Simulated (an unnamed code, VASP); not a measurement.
AlP: VASP beside the unnamed code

The input INCAR:

```
  AGGAC = 1.0
  AGGAX = 1.0
  ALDAC = 0.0
  ALDAX = 1.0
  ALGO = Normal
  EDIFF = 1E-7
  EDIFFG = -0.005
  ENCUT = 500
  GGA = B5
  GGA_COMPAT = False
  IBRION = 2
  ISIF = 3
  ISMEAR = -1
  LASPH = True
  LCHARG = False
  LREAL = False
  LWAVE = False
  NELM = 120
  NELMIN = 4
  NSW = 80
  PREC = Accurate
  SIGMA = 0.05
```

File KPOINTS:

```
k-points
0
Gamma
  8 8 8
```

POSCAR

```
AlP
1.0
    0.0000000000      2.7255000000      2.7255000000
    2.7255000000      0.0000000000      2.7255000000
    2.7255000000      2.7255000000      0.0000000000
P Al
1 1
Direct
    0.7500000000      0.7500000000      0.7500000000
    0.0000000000      0.0000000000      0.0000000000
```

The input input.yaml:

```yaml
crystal:
  lattice:
    - [0.0, 2.7255, 2.7255]
    - [2.7255, 0.0, 2.7255]
    - [2.7255, 2.7255, 0.0]
  atoms:
    - { symbol: P, position: [0.75, 0.75, 0.75] }
    - { symbol: Al, position: [0.0, 0.0, 0.0] }
kpoints:
  mp_grid: { grid: [8, 8, 8] }
scf:
  occupations: { method: fermi_dirac, width: 0.05 }
hamiltonian:
  xc: blyp
  pseudopotentials: { kind: all_electron, lapw: { basis_error: 0.001 } }
output:
  forces: true
  stress: true
relax:
  f_tol: 0.005
  max_steps: 60
  cell: {}
```

Alike in both runs: task relaxation of cell and atoms; functional BLYP; k mesh 8 × 8 × 8; occupations fermi-dirac, width 0.05 eV; no spin polarisation.

|  | VASP | unnamed code |
| --- | --- | --- |
| version | VASP 6.6.1 | unnamed code |
| potentials or method | VASP PAW PBE potentials, release 64 (P, Al), cutoff 500 eV | all-electron LAPW, scalar-relativistic |

VASP gave:

- relaxed volume (Å³/atom): 21.53
- relaxed cell length with the largest relative difference (Å): 3.934

**Question.** What did the unnamed code give for the same quantities?

**Answer.** Relaxed volume (Å³/atom): 21.51; relaxed cell length with the largest relative difference (Å): 3.933.

VASP's potentials were made for PBE, not for BLYP. The unnamed code ran all-electron here, and VASP with PAW potentials.

How long it took:

|  | VASP | unnamed code |
| --- | --- | --- |
| wall time | not given | 35 s |
| run on | 1 core | 1 thread |
| processor | AMD EPYC 9R45 (Zen 5) | Intel Xeon at 2.5 GHz (Skylake/Cascade Lake) |
| launch command | `mpirun -np 1 vasp_std > vasp.out` | `dft run input.yaml --threads 1 --pin off --max-ram 3072MiB --backend cpu --events-out ev --progress --plain --runs-dir out` |

Each time is that of a single run on a host shared with other jobs, which can slow it. The unnamed code's time covers its whole relaxation, of 5 steps. The unnamed code was a development build.
